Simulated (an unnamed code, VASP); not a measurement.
**BeS: VASP beside the unnamed code**

Contents of INCAR:

```
ALGO     = Normal         # electronic algorithm
EDIFF    = 1E-6           # SCF threshold, eV
ENCUT    = 520            # plane-wave cutoff, eV
GGA      = PE             # functional
ISIF     = 2              # what is computed and relaxed
ISMEAR   = -1             # smearing method
LASPH    = True           # aspherical terms in the spheres
LCHARG   = True           # write CHGCAR
LELF     = True           # ELF
LREAL    = False          # projectors in reciprocal space
LVHAR    = True         
LWAVE    = False          # write WAVECAR
NBANDS   = 11             # bands
NELM     = 100            # most SCF steps
PREC     = Accurate       # precision mode
SIGMA    = 0.02           # smearing width, eV
```

KPOINTS

```
k-points
0
Gamma
  10 10 10
```

Contents of POSCAR:

```
BeS
1.0
    0.0446385430      2.4302586488      2.4302586488
    2.4302586488      0.0446385430      2.4302586488
    2.4302586488      2.4302586488      0.0446385430
Be S
1 1
Direct
    0.0009896310      0.0009896310      0.0009896310
    0.2490103690      0.2490103690      0.2490103690
```

Input for the unnamed code:

```yaml
crystal:
  lattice:
    - [0.044638543, 2.4302586488, 2.4302586488]
    - [2.4302586488, 0.044638543, 2.4302586488]
    - [2.4302586488, 2.4302586488, 0.044638543]
  atoms:
    - { symbol: Be, position: [0.000989631, 0.000989631, 0.000989631] }
    - { symbol: S, position: [0.249010369, 0.249010369, 0.249010369] }
kpoints:
  mp_grid: { grid: [10, 10, 10] }
  band_path:
    path:
      - [0.0, 0.0, 0.0]
      - [-0.5, -0.5, 0.0]
      - [-0.375, -0.375, 0.25]
      - [-0.375, 0.0, 0.375]
      - [0.0, 0.0, 0.5]
      - [-0.5, -0.25, 0.25]
      - [-0.0375, 0.0, 0.0375]
      - [0.0, 0.5, 0.5]
    npoints: 1
hamiltonian:
  xc: pbe
scf:
  occupations: { method: fermi_dirac, width: 0.02 }
  n_extra_bands: 4
output:
  forces: true
  stress: true
  eigenvalues: true
```

Change from the starting cell: epitaxial_111 strain -2.0%.

Alike in both runs: task single point; functional PBE; k mesh 10 × 10 × 10; occupations fermi-dirac, width 0.02 eV; no spin polarisation.

|  | VASP | unnamed code |
| --- | --- | --- |
| version | VASP 6.6.1 | unnamed code |
| potentials or method | VASP PAW PBE potentials, release 64 (Be, S) | plane waves, PAW |
| plane-wave cutoff (eV) | 520 | 420 |
| valence electrons in the cell | 8 | 8 |

```csv
,VASP,unnamed code,unnamed code less VASP
gap on the k mesh at the Fermi level (eV),2.97,2.97,-0.001
pressure (GPa),3.8,3.8,-0.01
"traceless stress, the component that is largest in VASP (GPa)",-1.64,-1.64,0.000
rms of the force components (eV/Å),0.004,0.003,-0.0006
```

Atom by atom the forces differ by 0.001 eV/Å (rms over components).

Run times:

|  | VASP | unnamed code |
| --- | --- | --- |
| wall time | not given | 1.3 s |
| run on | 1 core | 2 threads |
| processor | Intel Xeon 6975P-C | AMD EPYC 7R13 (Zen 3) |
| launch command | `mpirun -np 1 vasp_std > vasp.out` | `dft run input.yaml --threads 2 --pin off --max-ram 29491MiB --backend cpu --events-out ev --progress --plain --runs-dir out` |

Each time is that of a single run on a shared host, so it is rough. A time includes anything else that the run computed. The unnamed code was a development build. These times show the scale of the cost.
